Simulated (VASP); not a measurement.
# Ti in VASP: relaxation of the atoms with PBEsol

Aim: the relaxation of the atoms of Ti with PBEsol.

All numbers are computed with VASP 6.6.1; they aren't measurements. Logs are shortened: lines on timing, memory, paths and dates and some standing lists are left out, and cuts for length are marked.

### Step 1. The cell of the first run

The cell holds a slab with vacuum, 10 atoms: a = 4.515 Å, b = 4.515 Å, c = 23.396 Å, α = 90.00°, β = 90.00°, γ = 120.00°.

### Step 2. Relaxation of the atoms, PBEsol

File INCAR:

```
SYSTEM = Ti
ALGO     = Normal         ! electronic algorithm
DIPOL    = 0.5 0.5 0.500
EDIFF    = 1E-7           ! SCF threshold, eV
EDIFFG   = -0.02          ! ionic threshold
ENCUT    = 520            ! plane-wave cutoff, eV
GGA      = PS             ! functional
IBRION   = 2              ! ionic algorithm
IDIPOL   = 3            
ISIF     = 2              ! what is computed and relaxed
ISMEAR   = 0              ! smearing method
KPAR     = 4            
LASPH    = .TRUE.         ! aspherical terms in the spheres
LCHARG   = .FALSE.        ! write CHGCAR
LDIPOL   = .TRUE.       
LREAL    = .FALSE.        ! projectors in reciprocal space
LWAVE    = .FALSE.        ! write WAVECAR
NELM     = 60             ! most SCF steps
NSW      = 80             ! ionic steps
PREC     = Accurate       ! precision mode
SIGMA    = 0.1            ! smearing width, eV
```

File KPOINTS:

```
k-points
0
G
  9 9 1
  0 0 0
```

File POSCAR:

```
Ti
1.0
    4.5152900626      0.0000000000      0.0000000000
   -2.2576450313      3.9103558997      0.0000000000
    0.0000000000      0.0000000000     23.3963809492
Ti
10
Direct
    0.0000000000      0.0000000000      0.3205623988
    0.3333333333      0.6666666667      0.3803749325
    0.6666666667      0.3333333333      0.3803749325
    0.0000000000      0.0000000000      0.4401874663
    0.3333333333      0.6666666667      0.5000000000
    0.6666666667      0.3333333333      0.5000000000
    0.0000000000      0.0000000000      0.5598125337
    0.3333333333      0.6666666667      0.6196250675
    0.6666666667      0.3333333333      0.6196250675
    0.0000000000      0.0000000000      0.6794376012
```

Potentials or basis: VASP PAW PBE potentials, release 64 (Ti_sv).

Command:

```
$ cat potpaw_PBE.64/Ti_sv/POTCAR > POTCAR
$ mpirun -np 4 vasp_std > vasp.out
```

OUTCAR:

```text
SYSTEM = Ti
   EDIFF = 1E-7
   EDIFFG = -0.02
   ENCUT = 520
   GGA = PS
   IBRION = 2
   ISIF = 2
   ISMEAR = 0
   LASPH = .TRUE.
   LREAL = .FALSE.
   NELM = 60
   NSW = 80
   PREC = Accurate

 ion  position               nearest neighbor table
   1  0.000  0.000  0.321-   4 2.80
   2  0.333  0.667  0.380-   3 2.61   3 2.61   3 2.61   5 2.80
   3  0.667  0.333  0.380-   2 2.61   2 2.61   2 2.61   6 2.80
   4  0.000  0.000  0.440-   7 2.80   1 2.80
   5  0.333  0.667  0.500-   6 2.61   6 2.61   6 2.61   8 2.80   2 2.80
   6  0.667  0.333  0.500-   5 2.61   5 2.61   5 2.61   9 2.80   3 2.80
   7  0.000  0.000  0.560-   4 2.80  10 2.80
   8  0.333  0.667  0.620-   9 2.61   9 2.61   9 2.61   5 2.80
   9  0.667  0.333  0.620-   8 2.61   8 2.61   8 2.61   6 2.80
  10  0.000  0.000  0.679-   7 2.80

  LATTYP: Found a hexagonal cell.
 ALAT       =     4.5152900626
 C/A-ratio  =     5.1815898037

  Lattice vectors:

 A1 = (   4.5152900626,   0.0000000000,   0.0000000000)
 A2 = (  -2.2576450313,   3.9103558997,   0.0000000000)
 A3 = (   0.0000000000,   0.0000000000,  23.3963809492)

Analysis of symmetry for initial positions (statically):
=====================================================================
 Subroutine PRICEL returns:
 Original cell was already a primitive cell.

 Routine SETGRP: Setting up the symmetry group for a
 hexagonal supercell.

 Subroutine GETGRP returns: Found 24 space group operations
 (whereof 24 operations were pure point group operations)
 out of a pool of 24 trial point group operations.

The static configuration has the point symmetry D_6h.

Analysis of symmetry for dynamics (positions and initial velocities):
=====================================================================
 Subroutine PRICEL returns:
 Original cell was already a primitive cell.

 Routine SETGRP: Setting up the symmetry group for a
 hexagonal supercell.

 Subroutine GETGRP returns: Found 24 space group operations
 (whereof 24 operations were pure point group operations)
 out of a pool of 24 trial point group operations.

The dynamic configuration has the point symmetry D_6h.

 Subroutine INISYM returns: Found 24 space group operations
 (whereof 24 operations are pure point group operations),
 and found     1 'primitive' translations

----------------------------------------------------------------------------------------

                                     Primitive cell

  volume of cell :     413.0957

  direct lattice vectors                    reciprocal lattice vectors
     4.515290063  0.000000000  0.000000000     0.221469714  0.127865599  0.000000000
    -2.257645031  3.910355900  0.000000000     0.000000000  0.255731198  0.000000000
     0.000000000  0.000000000 23.396380949     0.000000000  0.000000000  0.042741653

  length of vectors
     4.515290063  4.515290063 23.396380949     0.255731198  0.255731198  0.042741653

  position of ions in fractional coordinates (direct lattice)
     0.000000000  0.000000000  0.320562399
     0.333333333  0.666666667  0.380374932
     0.666666667  0.333333333  0.380374932
     0.000000000  0.000000000  0.440187466
     0.333333333  0.666666667  0.500000000
     0.666666667  0.333333333  0.500000000
     0.000000000  0.000000000  0.559812534
     0.333333333  0.666666667  0.619625068
     0.666666667  0.333333333  0.619625068
     0.000000000  0.000000000  0.679437601

  ion indices of the primitive-cell ions
   primitive index   ion index
                 1           1
                 2           2
                 3           3
                 4           4
                 5           5
                 6           6
                 7           7
                 8           8
                 9           9
                10          10

----------------------------------------------------------------------------------------

 KPOINTS: k-points

Automatic generation of k-mesh.
 Grid dimensions read from file:
 generate k-points for:    9    9    1

 Generating k-lattice:

  Cartesian coordinates                     Fractional coordinates (reciprocal lattice)
     0.024607746  0.014207289  0.000000000     0.111111111 -0.000000000  0.000000000
     0.000000000  0.028414578  0.000000000     0.000000000  0.111111111  0.000000000
     0.000000000  0.000000000  0.042741653     0.000000000  0.000000000  1.000000000

  Length of vectors
     0.028414578  0.028414578  0.042741653

  Shift w.r.t. Gamma in fractional coordinates (k-lattice)
     0.000000000  0.000000000  0.000000000

 Subroutine IBZKPT returns following result:
 ===========================================

 Found     12 irreducible k-points:

 Following reciprocal coordinates:
            Coordinates               Weight
  0.000000  0.000000  0.000000      1.000000
  0.111111  0.000000  0.000000      6.000000
  0.222222  0.000000  0.000000      6.000000
  0.333333  0.000000  0.000000      6.000000
  0.444444  0.000000  0.000000      6.000000
  0.111111  0.111111  0.000000      6.000000
  0.222222  0.111111  0.000000     12.000000
  0.333333  0.111111  0.000000     12.000000
  0.444444  0.111111  0.000000      6.000000
  0.222222  0.222222  0.000000      6.000000
  0.333333  0.222222  0.000000     12.000000
  0.333333  0.333333  0.000000      2.000000
   k-points           NKPTS =     12   k-points in BZ     NKDIM =     12   number of bands    NBANDS=     72
   number of dos      NEDOS =    301   number of ions     NIONS =     10
   total plane-waves  NPLWV = 233280
   dimension x,y,z NGX =    36 NGY =   36 NGZ =  180
   dimension x,y,z NGXF=    72 NGYF=   72 NGZF=  360
   ions per type =              10
   NGX,Y,Z   is equivalent  to a cutoff of  13.25, 13.25, 12.79 a.u.
   NGXF,Y,Z  is equivalent  to a cutoff of  26.51, 26.51, 25.58 a.u.
 SYSTEM =  Ti
   PREC   = accura    normal or accurate (medium, high low for compatibility)
   ISTART =      0    job   : 0-new  1-cont  2-samecut
   ICHARG =      2    charge: 1-file 2-atom 10-const
   ISPIN  =      1    spin polarized calculation?
   LNONCOLLINEAR =      F non collinear calculations
   LSORBIT =      F    spin-orbit coupling
   LASPH  =      T    aspherical Exc in radial PAW
   ENCUT  =  520.0 eV  38.22 Ry    6.18 a.u.   8.40  8.40 43.50*2*pi/ulx,y,z
   NELM   =     60;   NELMIN=  2; NELMDL= -5     # of ELM steps
   EDIFF  = 0.1E-06   stopping-criterion for ELM
   LREAL  =      F    real-space projection
   EDIFFG = -.2E-01   stopping-criterion for IOM
   NSW    =     80    number of steps for IOM
   IBRION =      2    ionic relax: 0-MD 1-quasi-New 2-CG
   NFREE  =      1    steps in history (QN), initial steepest desc. (CG)
   ISIF   =      2    stress and relaxation
   ISYM   =      2    0-nonsym 1-usesym 2-fastsym
   POTIM  = 0.5000    time-step for ionic-motion
   TEBEG  =    0.0;   TEEND  =   0.0 temperature during run
   PSTRESS=    0.0 pullay stress
   NELECT =     120.0000    total number of electrons
   NUPDOWN=      -1.0000    fix difference up-down
   EMIN   =  10.00;   EMAX   =-10.00  energy-range for DOS
   EFERMI =   0.00;   METHOD = LEGACY
   ISMEAR =     0;   SIGMA  =   0.10  broadening in eV -4-tet -1-fermi 0-gaus
   EFERMI_NEDOS =   21; number of points for ismear=-14 and -15
   IALGO  =     38    algorithm
   IMIX   =      4    mixing-type and parameters
     AMIX     =   0.40;   BMIX     =  1.00
     AMIX_MAG =   1.60;   BMIX_MAG =  1.00
  volume/ion in A,a.u.               =      41.31       278.77
  Fermi-wavevector in a.u.,A,eV,Ry     =   1.084222  2.048883 15.994168  1.175538
  Thomas-Fermi vector in A             =   2.220307
   LORBIT       =      0    0 simple, 1 ext, 2 COOP (PROOUT), +10 PAW based schemes
   GGA     = PS    functional components
   LHFCALC =     F    Hartree Fock is set to
   AEXX    =    0.0000 exact exchange contribution
   IVDW    =     0    specifies the selected vdW correction
   LEPSILON=     F    determine dielectric tensor
   LRPA    =     F    only Hartree local field effects (RPA)
 conjugate gradient relaxation of ions
 non-spin polarized calculation
 Gauss-broadening in eV      SIGMA  =   0.10
  energy-cutoff  :      520.00
  volume of cell :      413.10
 maximum number of plane-waves:     11183
 NGX is ok and might be reduce to    36

--------------------------------------- Ionic step        1  -------------------------------------------

 number of electron     120.0000031 magnetization

 Free energy of the ion-electron system (eV)
  ---------------------------------------------------
  ext. energy  EPLUGINS =         0.00000000
  ---------------------------------------------------
  free energy    TOTEN  =       -78.83978179 eV

  energy without entropy =      -78.79161046  energy(sigma->0) =      -78.81569612

------------------------ aborting loop because EDIFF is reached ----------------------------------------

  FORCE on cell =-STRESS in cart. coord.  units (eV):
  Direction    XX          YY          ZZ          XY          YZ          ZX
  --------------------------------------------------------------------------------------
  -------------------------------------------------------------------------------------
  Total       -6.1384720     -6.1384720     -5.7581463      0.0000000      0.0000000      0.0000000
  in kB      -23.8078532    -23.8078532    -22.3327731      0.0000000      0.0000000      0.0000000
  external PRESSURE =     -23.3161598 kB  Pullay stress =       0.0000000 kB
[... 289 lines left out ...]
  FREE ENERGIE OF THE ION-ELECTRON SYSTEM (eV)
  ---------------------------------------------------
  free  energy   TOTEN  =       -79.0375489004 eV

  energy  without entropy=      -78.9930906295  energy(sigma->0) =      -79.01531976

 dipolmoment           0.000000      0.000000      0.000000 electrons x Angstroem

--------------------------------------- Ionic step        8  -------------------------------------------

 number of electron     120.0000029 magnetization

 dipolmoment           0.000000      0.000000     -0.000000 electrons x Angstroem

 Free energy of the ion-electron system (eV)
  ---------------------------------------------------
  ext. energy  EPLUGINS =         0.00000000
  ---------------------------------------------------
  free energy    TOTEN  =       -79.03807102 eV

  energy without entropy =      -78.99310765  energy(sigma->0) =      -79.01558934

 E-fermi :   1.4727     XC(G=0):  -5.6174

 val. band max:        1.4502895857   @ k =   0.2222   0.1111   0.0000
 cond. band min:       1.5309333422   @ k =   0.3333   0.1111   0.0000
 fundamental gap:      0.0806437565
 Fermi energy:         1.4727439115

 k-point     1 :       0.0000    0.0000    0.0000
  band No.  band energies     occupation
      1     -55.3705      2.00000
      2     -55.3702      2.00000
      3     -55.0361      2.00000
      4     -54.9994      2.00000
      5     -54.9208      2.00000
      6     -54.9155      2.00000
[... 889 lines left out ...]
     71       2.2744      0.00000
     72       2.6828      0.00000

------------------------ aborting loop because EDIFF is reached ----------------------------------------

 vacuum level on the upper side and lower side of the slab       (xc-potential included)        -0.008        -0.008

  FORCE on cell =-STRESS in cart. coord.  units (eV):
  Direction    XX          YY          ZZ          XY          YZ          ZX
  --------------------------------------------------------------------------------------
  -------------------------------------------------------------------------------------
  Total       -4.2712708     -4.2712708     -0.0249580      0.0000000     -0.0000000     -0.0000000
  in kB      -16.5659772    -16.5659772     -0.0967988      0.0000000     -0.0000000     -0.0000000
  external PRESSURE =     -11.0762511 kB  Pullay stress =       0.0000000 kB
[... 25 lines left out ...]
  FREE ENERGIE OF THE ION-ELECTRON SYSTEM (eV)
  ---------------------------------------------------
  free  energy   TOTEN  =       -79.0380710151 eV

  energy  without entropy=      -78.9931076550  energy(sigma->0) =      -79.01558934

 reached required accuracy - stopping structural energy minimisation

 vacuum level on the upper side and lower side of the slab         4.868         4.868
```

Run time: 31 min. Hardware: 4 MPI ranks of Intel Xeon Platinum 8259CL at 2.50GHz (Skylake/Cascade Lake), shared host; peak memory 0.72 GiB.

What came out:

* Free energy: -79.0381 eV
* Energy gained by relaxing: 19.8 meV/atom
* Ionic steps: 8
* Largest force after relaxing: 0.005 eV/Å
* Band gap on the k mesh: zero (bands 60 and 61 overlap by 0.56 eV)

Forces in eV/Å, atoms in the order of the input:
```
Ti   0.000  0.000 -0.005
Ti   0.000  0.000  0.001
Ti   0.000  0.000  0.001
Ti   0.000  0.000  0.001
Ti   0.000  0.000  0.000
Ti   0.000  0.000  0.000
Ti   0.000  0.000 -0.001
Ti   0.000  0.000 -0.001
Ti   0.000  0.000 -0.001
Ti   0.000  0.000  0.005
```

Step by step:
```tsv
step	energy change (eV)	largest force (eV/Å)	pressure (GPa)
1	0.0000	1.2109	-2.33
2	-0.1377	0.6533	-1.99
3	-0.1748	0.1757	-1.65
4	-0.1817	0.1120	-1.57
5	-0.1922	0.1157	-1.33
6	-0.1924	0.1268	-1.28
7	-0.1978	0.0378	-1.16
8	-0.1983	0.0052	-1.11
```

Final structure:
```xyz
10
Lattice="4.5153 0.0000 0.0000 -2.2576 3.9104 0.0000 0.0000 0.0000 23.3964" Properties=species:S:1:pos:R:3 pbc="T T T"
Ti    0.0000    0.0000    7.6613
Ti    0.0000    2.6069    8.9249
Ti    2.2576    1.3035    8.9249
Ti    0.0000    0.0000   10.2860
Ti    0.0000    2.6069   11.6982
Ti    2.2576    1.3035   11.6982
Ti    0.0000    0.0000   13.1104
Ti    0.0000    2.6069   14.4715
Ti    2.2576    1.3035   14.4715
Ti    0.0000    0.0000   15.7351
```

Caveat: the PAW data sets were made with another functional, which shifts forces and pressure a little.

The gap in the log of VASP goes by the Fermi energy; the results here count the filled bands.